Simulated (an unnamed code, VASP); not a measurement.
# Ti2Co: VASP beside the unnamed code

```
CELL_PARAMETERS angstrom
0.00000 3.36500 3.36500
3.36500 0.00000 3.36500
3.36500 3.36500 0.00000
ATOMIC_POSITIONS crystal
Ti 0.12500 0.12500 0.12500
Ti 0.62500 0.12500 0.12500
Ti 0.12500 0.12500 0.62500
Ti 0.12500 0.62500 0.12500
Co 0.50000 0.50000 0.50000
Co 0.75000 0.75000 0.75000
```

Alike in both runs: task single point; functional PBEsol; k mesh 10 × 10 × 10; occupations gaussian, width 0.2 eV; collinear spin.

|  | VASP | unnamed code |
| --- | --- | --- |
| version | VASP 6.6.1 | unnamed code |
| potentials or method | VASP PAW PBE potentials, release 64 (Ti_sv, Co) | scalar-relativistic, plane waves, PAW |
| plane-wave cutoff (eV) | 520 | 420 |
| valence electrons in the cell | 66 | 82 |

VASP gave:

- gap on the k mesh at the Fermi level (eV): none
- pressure (GPa): 16.0
- net moment per atom (μB): 0.15
- size of the moment on the site where the two differ most (μB): 0.44

**Question.** Estimate the unnamed code's values.

**Answer.** gap on the k mesh at the Fermi level (eV): none; pressure (GPa): 16.1; net moment per atom (μB): 0.16; size of the moment on the site where the two differ most (μB): 0.47.

VASP's potentials were made for PBE, not for PBEsol. Site moments also hang on the region over which each program counts them. A gap of «none» marks a metal or a gap that the smearing closes. The functional is the same, so the differences come from potentials, cutoffs and numerics. VASP's potentials hold 66 valence electrons a cell and the unnamed code's 82, so a difference there can come from the potentials and not from the codes.

Time and hardware:

|  | VASP | unnamed code |
| --- | --- | --- |
| wall time | not given | 44 s |
| run on | 1 core | 1 thread |
| processor | Intel Xeon 6975P-C (Granite Rapids) | Intel Xeon Platinum 8259CL (Skylake/Cascade Lake) |
| launch command | `mpirun -np 1 vasp_std > vasp.out` | `dft run input.yaml --threads 1 --pin off --max-ram 2560MiB --backend cpu --events-out ev --progress --plain --runs-dir out` |

Each run was timed once on a shared host, so it is rough. A run may also have computed things that aren't shown. The unnamed code was a development build.
